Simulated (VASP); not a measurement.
The system is TlPdN.

```xyz
6
Lattice="4.7937 0.0000 0.0000 -2.3968 4.1515 0.0000 0.0000 0.0000 5.8517" Properties=species:S:1:pos:R:3 pbc="T T T"
Tl    0.0000    2.7676    2.9259
Tl    2.3968    1.3838    2.9259
Pd    0.0000    0.0000    4.3590
Pd    0.0000    0.0000    1.4928
N     0.0000    2.7676    0.0000
N     2.3968    1.3838    0.0000
```

The cell was generated, and may not be a known phase.

```yaml
Program: VASP 6.6.1
Task: relaxation of cell and atoms
Functional: PBE
Potentials_or_basis: VASP PAW PBE potentials, release 64 (Tl_d, Pd, N)
Cutoff: 600 eV
k_mesh: 3 × 3 × 2
Occupations: gaussian, width 0.15 eV
Spin: no spin polarisation
```

At the start: pressure -7.6 GPa; volume 19.41 Å³/atom.

Question: How do energy, volume and symmetry change on relaxing?

Answer: Over 13 steps the energy falls by 244.8 meV/atom and the volume is 17.59 Å³/atom (-9.4 %); space group P6/mmm (No. 191, to 0.1 Å) before and after.

The path:
```
step  energy change (eV)  largest force (eV/Å)  pressure (GPa)  volume (Å³)
   1              0.0000                0.5849           -7.58       116.45
   2             -0.9807                1.1739           -0.75       101.43
   3             -1.1008                1.2588            4.68        96.29
   4             -1.1840                2.7489            6.92        96.93
   5             -1.3044                0.6276            5.11        96.74
   6             -1.4346                0.1389           -0.66       104.13
   7             -1.4351                0.0912           -1.13       104.97
   8             -1.4668                0.1090           -0.11       105.34
   9             -1.4680                0.1507            0.01       105.40
  10             -1.4667                0.2437            0.40       105.50
  11             -1.4682                0.1713            0.10       105.42
  12             -1.4681                0.1973            0.08       105.63
  13             -1.4690                0.0074            0.09       105.53
```

Final structure:
```cif
data_structure
_symmetry_space_group_name_H-M 'P 1'
_symmetry_Int_Tables_number 1
_cell_length_a 5.0106
_cell_length_b 5.0106
_cell_length_c 4.8534
_cell_angle_alpha 90.000
_cell_angle_beta 90.000
_cell_angle_gamma 120.000
_cell_volume 105.53
loop_
_atom_site_label
_atom_site_type_symbol
_atom_site_fract_x
_atom_site_fract_y
_atom_site_fract_z
_atom_site_occupancy
Tl1 Tl 0.33333 0.66667 0.50000 1
Tl2 Tl 0.66667 0.33333 0.50000 1
Pd1 Pd 0.00000 0.00000 0.75474 1
Pd2 Pd 0.00000 0.00000 0.24526 1
N1 N 0.33333 0.66667 0.00000 1
N2 N 0.66667 0.33333 0.00000 1
```

Caveat: the k points lie up to 0.65 Å⁻¹ apart in the final cell; a cell axis changed by over 15 % at a fixed basis, so the end point is rough.

The PBE cell relaxation behind this (6 atoms in its input) took 5.9 min (wall time) on one MPI rank of Intel Xeon (Emerald Rapids). Launch command: `mpirun -np 1 vasp_std > vasp.out`. The host was shared with other jobs, which can slow a run.
